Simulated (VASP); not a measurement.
A run of VASP 6.6.1 is set up as follows.

INCAR

```
SYSTEM = Co
PREC     = Accurate       ! precision mode
ENCUT    = 520            ! plane-wave cutoff, eV
EDIFF    = 1E-6           ! SCF threshold, eV
ISMEAR   = -1             ! smearing method
SIGMA    = 0.1            ! smearing width, eV
LREAL    = .False.        ! projectors in reciprocal space
LASPH    = .True.         ! aspherical terms in the spheres
NELM     = 60             ! most SCF steps
ALGO     = Normal         ! electronic algorithm
ISIF     = 2              ! what is computed and relaxed
LWAVE    = .False.        ! write WAVECAR
LCHARG   = .True.         ! write CHGCAR
GGA      = PE             ! functional
LELF     = .True.         ! ELF
LVHAR    = .True.       
NBANDS   = 16             ! bands
```

File KPOINTS:

```
Automatic mesh
0
Gamma
  7 14 14
  0 0 0
```

Contents of POSCAR:

```
Co
1.0
    0.0000000000      3.5921000000      3.5921000000
    1.7960500000      0.0000000000      1.7960500000
    1.7960500000      1.7960500000      0.0000000000
Co
2
Direct
    0.0000000000      0.0000000000      0.0000000000
    0.5000000000      0.0000000000      0.0000000000
```

Potentials or basis: VASP PAW PBE potentials, release 64 (Co).

Command:

```console
$ cat potpaw_PBE.64/Co/POTCAR > POTCAR
$ mpirun -np 1 vasp_std > vasp.out
```

Problem. What does it give for the band gap on the k mesh?

Solution. Zero (bands 9 and 10 overlap by 0.87 eV).

Problem. Predict the pressure.

Solution. -21.9 GPa.

Caveat: the cell stands under tension; the run has no spin polarisation. Spin polarisation is off, so any magnetic state and its effect on volume and gap are missing.

The PBE single point behind this (2 atoms in its input) took 45 s of wall time on one MPI rank of Intel Xeon Platinum 8488C (Sapphire Rapids). The host was shared, so the time is rough.
